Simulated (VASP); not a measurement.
# BP (R3m) in VASP: further runs, part 2 of 2

VASP 6.6.1. Earlier steps stand in the parts before.

## Step 6: Single point, PBE (epitaxial 111 strain +4.0%)

The input, INCAR:

```
PREC = Accurate
ENCUT = 520
EDIFF = 1E-6
ISMEAR = 0
SIGMA = 0.01
LREAL = False
LASPH = True
NELM = 60
ALGO = Normal
ISIF = 2
LWAVE = False
LCHARG = False
GGA = PE
NBANDS = 11
```

The input, KPOINTS:

```
Automatic mesh
0
Gamma
  6 6 6
```

The input, POSCAR:

```
BP
1.0
   -0.0703277357      2.2887205599      2.2887205599
    2.2887205599     -0.0703277357      2.2887205599
    2.2887205599      2.2887205599     -0.0703277357
B P
1 1
Direct
   -0.0009668948     -0.0009668948     -0.0009668948
    0.2509668948      0.2509668948      0.2509668948
```

Potentials or basis: VASP PAW PBE potentials, release 64 (B, P).

On the command line:

```
> cat potpaw_PBE.64/B/POTCAR potpaw_PBE.64/P/POTCAR > POTCAR
> mpirun -np 1 vasp_std > vasp.out
```

OUTCAR:

```text
PREC = Accurate
   ENCUT = 520
   EDIFF = 1E-6
   ISMEAR = 0
   LREAL = False
   LASPH = True
   NELM = 60
   ISIF = 2
   GGA = PE

 ion  position               nearest neighbor table
   1  0.999  0.999  0.999-   2 1.97   2 2.03   2 2.03   2 2.03
   2  0.251  0.251  0.251-   1 1.97   1 2.03   1 2.03   1 2.03

  LATTYP: Found a trigonal (rhomboedric) cell.
 ALAT       =     3.2375036051
 COS(alpha) =     0.4690505898

  Lattice vectors:

 A1 = (  -0.0703277357,   2.2887205599,   2.2887205599)
 A2 = (   2.2887205599,  -0.0703277357,   2.2887205599)
 A3 = (   2.2887205599,   2.2887205599,  -0.0703277357)

Analysis of symmetry for initial positions (statically):
=====================================================================
 Subroutine PRICEL returns:
 Original cell was already a primitive cell.

 Routine SETGRP: Setting up the symmetry group for a
 trigonal (rhombohedral) supercell.

 Subroutine GETGRP returns: Found  6 space group operations
 (whereof  6 operations were pure point group operations)
 out of a pool of 12 trial point group operations.

The static configuration has the point symmetry C_3v.

Analysis of symmetry for dynamics (positions and initial velocities):
=====================================================================
 Subroutine PRICEL returns:
 Original cell was already a primitive cell.

 Routine SETGRP: Setting up the symmetry group for a
 trigonal (rhombohedral) supercell.

 Subroutine GETGRP returns: Found  6 space group operations
 (whereof  6 operations were pure point group operations)
 out of a pool of 12 trial point group operations.

The dynamic configuration has the point symmetry C_3v.

 Subroutine INISYM returns: Found  6 space group operations
 (whereof  6 operations are pure point group operations),
 and found     1 'primitive' translations

----------------------------------------------------------------------------------------

                                     Primitive cell

[... 113 lines left out ...]
  Thomas-Fermi vector in A             =   2.255161
   LORBIT       =      0    0 simple, 1 ext, 2 COOP (PROOUT), +10 PAW based schemes
   GGA     = PE    functional components
   LHFCALC =     F    Hartree Fock is set to
   AEXX    =    0.0000 exact exchange contribution
   IVDW    =     0    specifies the selected vdW correction
   LEPSILON=     F    determine dielectric tensor
   LRPA    =     F    only Hartree local field effects (RPA)
 non-spin polarized calculation
 Gauss-broadening in eV      SIGMA  =   0.01
  energy-cutoff  :      520.00
  volume of cell :       25.08
 maximum number of plane-waves:       694
   NGX = 13   NGY = 13   NGZ = 13

 number of electron       8.0000001 magnetization

 Free energy of the ion-electron system (eV)
  ---------------------------------------------------
  ext. energy  EPLUGINS =         0.00000000
  ---------------------------------------------------
  free energy    TOTEN  =       -12.83129929 eV

  energy without entropy =      -12.83129929  energy(sigma->0) =      -12.83129929

 E-fermi :   6.8117     XC(G=0): -10.6016

 val. band max:        6.7702945329   @ k =   0.0000   0.0000   0.0000
 cond. band min:       7.8886416014   @ k =   0.5000   0.5000  -0.0000
 fundamental gap:      1.1183470685
 Fermi energy:         6.8116890964

 k-point     1 :       0.0000    0.0000    0.0000
  band No.  band energies     occupation
      1      -8.2278      2.00000
      2       6.5391      2.00000
      3       6.5391      2.00000
      4       6.7703      2.00000
      5       9.6808      0.00000
      6       9.6808      0.00000
      7      10.2611      0.00000
      8      13.1197      0.00000
      9      17.7177      0.00000
     10      18.5671      0.00000
     11      18.5671      0.00000
[... 309 lines left out ...]
 k-point    24 :      -0.3333    0.5000    0.1667
  band No.  band energies     occupation
      1      -3.5868      2.00000
      2      -1.2742      2.00000
      3       1.6257      2.00000
      4       1.8765      2.00000
      5      10.2540      0.00000
      6      11.1665      0.00000
      7      15.0497      0.00000
      8      16.1642      0.00000
      9      18.9890      0.00000
     10      22.0674      0.00000
     11      22.2781      0.00000

 [... further k-points ...]
[... 5 lines left out ...]
  --------------------------------------------------------------------------------------
  -------------------------------------------------------------------------------------
  Total       -1.4094158     -1.4094158     -1.4094158      0.7798225      0.7798225      0.7798225
  in kB      -90.0279947    -90.0279947    -90.0279947     49.8120272     49.8120272     49.8120272
  external PRESSURE =     -90.0279947 kB  Pullay stress =       0.0000000 kB

 VOLUME and BASIS-vectors are now :
 -----------------------------------------------------------------------------
  energy-cutoff  :      520.00
  volume of cell :       25.08
      direct lattice vectors                 reciprocal lattice vectors
    -0.070327736  2.288720560  2.288720560    -0.208642672  0.215257085  0.215257085
     2.288720560 -0.070327736  2.288720560     0.215257085 -0.208642672  0.215257085
     2.288720560  2.288720560 -0.070327736     0.215257085  0.215257085 -0.208642672

 POSITION                                       TOTAL-FORCE (eV/Angst)
 -----------------------------------------------------------------------------------
      4.50276      4.50276      4.50276        -0.015878     -0.015878     -0.015878
      1.13114      1.13114      1.13114         0.015878      0.015878      0.015878
 -----------------------------------------------------------------------------------
    total drift:                               -0.000030     -0.000030     -0.000030

  FREE ENERGIE OF THE ION-ELECTRON SYSTEM (eV)
  ---------------------------------------------------
  free  energy   TOTEN  =       -12.8312992862 eV

  energy  without entropy=      -12.8312992862  energy(sigma->0) =      -12.83129929
```

OSZICAR:

```text
N       E                     dE             d eps       ncg     rms          rms(c)
DAV:   1     0.920177501776E+01    0.92018E+01   -0.39063E+03   704   0.652E+02
DAV:   2    -0.127270438140E+02   -0.21929E+02   -0.21048E+02   952   0.104E+02
DAV:   3    -0.134039780713E+02   -0.67693E+00   -0.67543E+00   883   0.163E+01
DAV:   4    -0.134069936346E+02   -0.30156E-02   -0.30153E-02   798   0.130E+00
DAV:   5    -0.134070113113E+02   -0.17677E-04   -0.17676E-04   888   0.984E-02    0.652E+00
DAV:   6    -0.129103665861E+02    0.49664E+00   -0.12124E+00   800   0.457E+00    0.351E+00
DAV:   7    -0.128377276727E+02    0.72639E-01   -0.17403E-01   870   0.211E+00    0.126E+00
DAV:   8    -0.128307390024E+02    0.69887E-02   -0.24687E-02   840   0.883E-01    0.176E-01
DAV:   9    -0.128311035933E+02   -0.36459E-03   -0.82483E-04   823   0.184E-01    0.975E-02
DAV:  10    -0.128312868492E+02   -0.18326E-03   -0.24465E-04   800   0.982E-02    0.229E-02
DAV:  11    -0.128312973135E+02   -0.10464E-04   -0.10085E-05   940   0.219E-02    0.227E-02
DAV:  12    -0.128312992278E+02   -0.19143E-05   -0.29536E-06   767   0.103E-02    0.324E-03
DAV:  13    -0.128312992862E+02   -0.58412E-07   -0.21437E-07   484   0.287E-03
   1 F= -.12831299E+02 E0= -.12831299E+02  d E =-.944697E-12
```

It took 11 s on 1 thread of Intel Xeon 8259CL, shared host; peak memory 0.13 GiB.

Results:

| Property | Result |
| --- | --- |
| Free energy | -12.8313 eV |
| Pressure | -9.0 GPa |
| Largest force | 0.028 eV/Å |
| Band gap on the k mesh | 1.12 eV, indirect (least direct gap 2.91 eV) |

Forces on the atoms (eV/Å):
```
B   -0.016 -0.016 -0.016
P    0.016  0.016  0.016
```

Caveat: the cell differs from its parent crystal (epitaxial 111 strain +4.0%).

## Step 7: The runs side by side

```csv
cell,gap on the mesh (eV),pressure (GPa),largest force (eV/Å)
"a = 3.201 Å, angles 59.5°, 2 atoms",1.24,4.3,0.01
"a = 3.215 Å, angles 60.5°, 2 atoms",1.29,-1.7,0.01
"a = 3.222 Å, angles 61.0°, 2 atoms",1.23,-4.4,0.01
"a = 3.230 Å, angles 61.5°, 2 atoms",1.17,-6.8,0.02
"a = 3.238 Å, angles 62.0°, 2 atoms",1.12,-9.0,0.03
```

Alike in all rows: task single point; level PBE; potentials or basis VASP PAW PBE potentials, release 64 (B, P); no spin polarisation; k mesh 6 × 6 × 6; cutoff (eV) 520; smearing gaussian 0.01 eV.

Absolute energies hang on the potentials; compare differences alone.
